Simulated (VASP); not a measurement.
# Mg in VASP: single point with PBE+D3(BJ)

Aim: the single point of Mg with PBE+D3(BJ).

Program: VASP 6.6.1. These are calculated values, not measurements. Logs are shortened: lines on timing, memory, paths and dates and some standing lists are left out, and cuts for length are marked.

### Step 1. The cell of the first run

The cell holds a slab with vacuum, 3 atoms: a = 3.091 Å, b = 3.091 Å, c = 21.991 Å, α = 90.00°, β = 90.00°, γ = 120.00°.

### Step 2. Single point, PBE+D3(BJ)

INCAR reads:

```
SYSTEM = Mg
ALGO = Normal
DIPOL = 0.5 0.5 0.439
EDIFF = 1E-6
ENCUT = 520
GGA = PE
GGA_COMPAT = .False.
IDIPOL = 3
ISIF = 2
ISMEAR = 1
IVDW = 12
LASPH = .True.
LCHARG = .False.
LDIPOL = .True.
LREAL = .False.
LWAVE = .False.
NBANDS = 10
NELM = 120
NELMDL = -8
PREC = Accurate
SIGMA = 0.1
```

KPOINTS reads:

```
k-points
0
Gamma
  12 12 1
  0 0 0
```

POSCAR reads:

```
Mg
1.0
    3.0912745964      0.0000000000      0.0000000000
   -1.5456372982      2.6771223306      0.0000000000
    0.0000000000      0.0000000000     21.9906306631
Mg
3
Direct
    0.6666666667      0.3333333333      0.3183173829
    0.3333333333      0.6666666667      0.4396085309
    0.6666666667      0.3333333333      0.5594582452
```

Potentials or basis: VASP PAW PBE potentials, release 64 (Mg).

Command:

```console
> cat potpaw_PBE.64/Mg/POTCAR > POTCAR
> mpirun -np 1 vasp_std > vasp.out
```

OUTCAR:

```text
SYSTEM = Mg
   EDIFF = 1E-6
   ENCUT = 520
   GGA = PE
   ISIF = 2
   ISMEAR = 1
   IVDW = 12
   LASPH = .True.
   LREAL = .False.
   NELM = 120
   NELMDL = -8
   PREC = Accurate
 IVDW          = 12

 ion  position               nearest neighbor table
   1  0.667  0.333  0.318-   2 3.21   2 3.21   2 3.21
   2  0.333  0.667  0.440-   3 3.18   3 3.18   3 3.18   1 3.21   1 3.21   1 3.21
   3  0.667  0.333  0.559-   2 3.18   2 3.18   2 3.18

  LATTYP: Found a hexagonal cell.
 ALAT       =     3.0912745964
 C/A-ratio  =     7.1137745863

  Lattice vectors:

 A1 = (   3.0912745964,   0.0000000000,   0.0000000000)
 A2 = (  -1.5456372982,   2.6771223306,   0.0000000000)
 A3 = (   0.0000000000,   0.0000000000,  21.9906306631)

Analysis of symmetry for initial positions (statically):
=====================================================================
 Subroutine PRICEL returns:
 Original cell was already a primitive cell.

 Routine SETGRP: Setting up the symmetry group for a
 hexagonal supercell.

 Subroutine GETGRP returns: Found  6 space group operations
 (whereof  6 operations were pure point group operations)
 out of a pool of 24 trial point group operations.

The static configuration has the point symmetry C_3v.

Analysis of symmetry for dynamics (positions and initial velocities):
=====================================================================
 Subroutine PRICEL returns:
 Original cell was already a primitive cell.

 Routine SETGRP: Setting up the symmetry group for a
 hexagonal supercell.

 Subroutine GETGRP returns: Found  6 space group operations
 (whereof  6 operations were pure point group operations)
 out of a pool of 24 trial point group operations.

The dynamic configuration has the point symmetry C_3v.

 Subroutine INISYM returns: Found  6 space group operations
 (whereof  6 operations are pure point group operations),
 and found     1 'primitive' translations

----------------------------------------------------------------------------------------

                                     Primitive cell

  volume of cell :     181.9883

  direct lattice vectors                    reciprocal lattice vectors
     3.091274596  0.000000000  0.000000000     0.323491158  0.186767707  0.000000000
    -1.545637298  2.677122331  0.000000000     0.000000000  0.373535415  0.000000000
     0.000000000  0.000000000 21.990630663     0.000000000  0.000000000  0.045473912

[... 93 lines left out ...]
   EFERMI =   0.00;   METHOD = LEGACY
   ISMEAR =     1;   SIGMA  =   0.10  broadening in eV -4-tet -1-fermi 0-gaus
   EFERMI_NEDOS =   21; number of points for ismear=-14 and -15
   IALGO  =     38    algorithm
   IMIX   =      4    mixing-type and parameters
     AMIX     =   0.40;   BMIX     =  1.00
     AMIX_MAG =   1.60;   BMIX_MAG =  1.00
  volume/ion in A,a.u.               =      60.66       409.37
  Fermi-wavevector in a.u.,A,eV,Ry     =   0.524941  0.991995  3.749267  0.275563
  Thomas-Fermi vector in A             =   1.544932
   LORBIT       =      0    0 simple, 1 ext, 2 COOP (PROOUT), +10 PAW based schemes
   GGA     = PE    functional components
   LHFCALC =     F    Hartree Fock is set to
   AEXX    =    0.0000 exact exchange contribution
   IVDW    =    12    specifies the selected vdW correction
   LEPSILON=     F    determine dielectric tensor
   LRPA    =     F    only Hartree local field effects (RPA)
 non-spin polarized calculation
 Methfessel and Paxton  Order N= 1 SIGMA  =   0.10
  energy-cutoff  :      520.00
  volume of cell :      181.99
 maximum number of plane-waves:      4920
 NGX is ok and might be reduce to    24

 dipolmoment           0.000000      0.000000     -0.000144 electrons x Angstroem

 number of electron       6.0000000 magnetization

 dipolmoment           0.000000      0.000000      0.000130 electrons x Angstroem

 Free energy of the ion-electron system (eV)
  ---------------------------------------------------
  ext. energy  EPLUGINS =         0.00000000
  ---------------------------------------------------
  free energy    TOTEN  =        -3.91301727 eV

  energy without entropy =       -3.91458145  energy(sigma->0) =       -3.91353866

 E-fermi :  -1.3020     XC(G=0):  -3.9088

 val. band max:       -1.3968725632   @ k =   0.3333   0.3333   0.0000
 cond. band min:      -1.2682960278   @ k =   0.5000  -0.0000   0.0000
 fundamental gap:      0.1285765354
 Fermi energy:        -1.3019514295

 k-point     1 :       0.0000    0.0000    0.0000
  band No.  band energies     occupation
      1      -8.0220      2.00000
      2      -6.7462      2.00000
      3      -4.7467      2.00000
      4      -2.4549      2.00000
      5       0.1160     -0.00000
      6       1.7916      0.00000
      7       2.3249      0.00000
      8       3.5312      0.00000
      9       3.5708      0.00000
     10       5.8561      0.00000
[... 222 lines left out ...]
 k-point    19 :       0.3333    0.3333    0.0000
  band No.  band energies     occupation
      1      -1.4486      2.05823
      2      -1.3969      2.03804
      3      -1.1572     -0.05982
      4      -0.5607     -0.00000
      5      -0.3088     -0.00000
      6       0.9752      0.00000
      7       1.4477      0.00000
      8       2.4678      0.00000
      9       2.6989      0.00000
     10       3.9574      0.00000

------------------------ aborting loop because EDIFF is reached ----------------------------------------

 vacuum level on the upper side and lower side of the slab       (xc-potential included)        -0.120        -0.127

 Edisp (eV)   -0.64225

 E8    (eV) :    -0.2931

  FORCE on cell =-STRESS in cart. coord.  units (eV):
  Direction    XX          YY          ZZ          XY          YZ          ZX
  --------------------------------------------------------------------------------------
  -------------------------------------------------------------------------------------
  Total      -0.45975    -0.45975     0.03025     0.00000     0.00000    -0.00000
  in kB      -4.04752    -4.04752     0.26628     0.00000     0.00000    -0.00000
  external pressure =       -2.61 kB  Pullay stress =        0.00 kB

 VOLUME and BASIS-vectors are now :
 -----------------------------------------------------------------------------
  energy-cutoff  :      520.00
  volume of cell :      181.99
      direct lattice vectors                 reciprocal lattice vectors
     3.091274596  0.000000000  0.000000000     0.323491158  0.186767707  0.000000000
    -1.545637298  2.677122331  0.000000000     0.000000000  0.373535415  0.000000000
     0.000000000  0.000000000 21.990630663     0.000000000  0.000000000  0.045473912

 POSITION                                       TOTAL-FORCE (eV/Angst)
 -----------------------------------------------------------------------------------
      1.54564      0.89237      7.00000        -0.000000      0.000000      0.016147
     -0.00000      1.78475      9.66727         0.000000     -0.000000     -0.046183
      1.54564      0.89237     12.30284         0.000000     -0.000000      0.030036
 -----------------------------------------------------------------------------------
    total drift:                                0.000000     -0.000000      0.000001

  FREE ENERGIE OF THE ION-ELECTRON SYSTEM (eV)
  ---------------------------------------------------
  free  energy   TOTEN  =        -4.5552681775 eV

  energy  without entropy=       -4.5568323570  energy(sigma->0) =       -4.55578957

 vacuum level on the upper side and lower side of the slab         2.423         2.415
```

OSZICAR:

```text
N       E                     dE             d eps       ncg     rms          rms(c)
DAV:   1     0.814593376974E+01    0.81459E+01   -0.18262E+03   380   0.391E+02
DAV:   2    -0.379887539095E+01   -0.11945E+02   -0.11221E+02   568   0.469E+01
DAV:   3    -0.404678400047E+01   -0.24791E+00   -0.24596E+00   500   0.712E+00
[... 15 lines left out ...]
DAV:  19    -0.391301218197E+01   -0.44951E-05   -0.71860E-07   402   0.193E-03    0.218E-04
DAV:  20    -0.391301345492E+01   -0.12730E-05   -0.56333E-08   384   0.672E-04    0.174E-04
DAV:  21    -0.391301581187E+01   -0.23570E-05   -0.90709E-08   408   0.700E-04    0.143E-04
DAV:  22    -0.391301693289E+01   -0.11210E-05   -0.17299E-08   354   0.316E-04    0.504E-05
DAV:  23    -0.391301727055E+01   -0.33766E-06   -0.47741E-09   360   0.154E-04
   1 F= -.45552682E+01 E0= -.45557896E+01  d E =0.156418E-02
```

It took 52 s on 1 thread of Intel Xeon 8481C, shared host; peak memory 0.29 GiB.

Results:

```yaml
Free_energy: -4.5553 eV
Largest_force: 0.046 eV/Å
Band_gap_on_the_k_mesh: zero (bands 3 and 4 overlap by 1.36 eV)
Dispersion_energy_per_atom: -0.214 eV
```

Forces in eV/Å, atoms in the order of the input:
```
Mg   0.000  0.000  0.016
Mg   0.000  0.000 -0.046
Mg   0.000  0.000  0.030
```

The gap in the log of VASP goes by the Fermi energy; the results here count the filled bands.